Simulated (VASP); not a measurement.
The system is La3Mg.

```
La Mg
1.0
     5.13910    0.00000    0.00000
     0.00000    5.13910    0.00000
     0.00000    0.00000    5.13910
La Mg
3 1
Direct
  0.50000 0.50000 0.00000
  0.50000 0.00000 0.50000
  0.00000 0.50000 0.50000
  0.00000 0.00000 0.00000
```

- Program: VASP 6.6.1
- Task: relaxation of cell and atoms
- Functional: PBEsol
- Potentials or basis: VASP PAW PBE potentials, release 64 (La, Mg)
- Cutoff: 600 eV
- k mesh: 4 × 4 × 4
- Occupations: fermi-dirac, width 0.1 eV
- Spin: no spin polarisation

At the start: pressure -2.2 GPa; volume 33.93 Å³/atom.

**Question.** Where does the relaxation end?

**Answer.** Over 3 steps the energy falls by 16.9 meV/atom and the volume is 31.56 Å³/atom (-7.0 %); space group Pm-3m (No. 221, to 0.1 Å) before and after.

Step by step:
| step | energy change (eV) | largest force (eV/Å) | pressure (GPa) | volume (Å³) |
| --- | --- | --- | --- | --- |
| 1 | 0.0000 | 0.0000 | -2.15 | 135.73 |
| 2 | -0.0671 | 0.0000 | -0.20 | 126.97 |
| 3 | -0.0675 | 0.0000 | 0.00 | 126.25 |

Final structure:
```cif
data_structure
_symmetry_space_group_name_H-M 'P 1'
_symmetry_Int_Tables_number 1
_cell_length_a 5.0166
_cell_length_b 5.0166
_cell_length_c 5.0166
_cell_angle_alpha 90.000
_cell_angle_beta 90.000
_cell_angle_gamma 90.000
_cell_volume 126.25
loop_
_atom_site_label
_atom_site_type_symbol
_atom_site_fract_x
_atom_site_fract_y
_atom_site_fract_z
_atom_site_occupancy
La1 La 0.50000 0.50000 0.00000 1
La2 La 0.50000 0.00000 0.50000 1
La3 La 0.00000 0.50000 0.50000 1
Mg1 Mg 0.00000 0.00000 0.00000 1
```

Caveat: the PAW data sets were made with another functional, which shifts forces and pressure a little.

Time and hardware: the PBEsol cell relaxation behind this (4 atoms in its input) needed 2 min of wall time on one MPI rank of Intel Xeon (Emerald Rapids). Command: `mpirun -np 1 vasp_std > vasp.out`. The host was shared with other jobs, which can slow a run.
